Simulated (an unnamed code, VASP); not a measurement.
Ca5GeN2: VASP beside the unnamed code

```
Ca Ge N
1.0
     0.00000    4.27933    4.27933
     4.27933    0.00000    4.27933
     4.27933    4.27933    0.00000
Ca Ge N
5 1 2
Cartesian
  7.6520 7.6520 7.6520
  5.1859 5.1859 7.6520
  5.1859 7.6520 5.1859
  7.6520 5.1859 5.1859
  2.1397 2.1397 2.1397
  4.2793 4.2793 4.2793
  6.4190 6.4190 6.4190
  0.0000 0.0000 0.0000
```

Alike in both runs: task relaxation of cell and atoms; functional PBE; k mesh 3 × 3 × 3; occupations gaussian, width 0.15 eV; no spin polarisation.

|  | VASP | unnamed code |
| --- | --- | --- |
| version | VASP 6.6.1 | unnamed code |
| potentials or method | VASP PAW PBE potentials, release 64 (Ca_sv, Ge_d, N), cutoff 600 eV | scalar-relativistic, plane waves, PAW |
| valence electrons in the cell | 74 | 74 |

|  | VASP | unnamed code | unnamed code less VASP |
| --- | --- | --- | --- |
| gap on the k mesh at the Fermi level, each at its own relaxed structure (eV) | none | none | - |
| relaxed volume (Å³/atom) | 32.44 | 32.21 | -0.229 |
| relaxed cell length with the largest relative difference (Å) | 7.159 | 7.143 | -0.0169 |

A gap of «none» marks a metal or a gap that the smearing closes.

The k mesh is coarse, so the values compare programs but aren't converged. Noted on VASP's run: the volume moved by over 15 %.

How long it took:

- unnamed code: 18 s of wall time on 1 thread of an Intel Xeon 6975P-C (Granite Rapids), started by `dft run input.yaml --threads 1 --pin off --max-ram 2560MiB --backend cpu --events-out ev --progress --plain --runs-dir out`.

Each run was timed once on a shared host, so it is rough. The unnamed code's time covers its whole relaxation, of 9 steps. The unnamed code was a development build. These times show the scale of the cost.
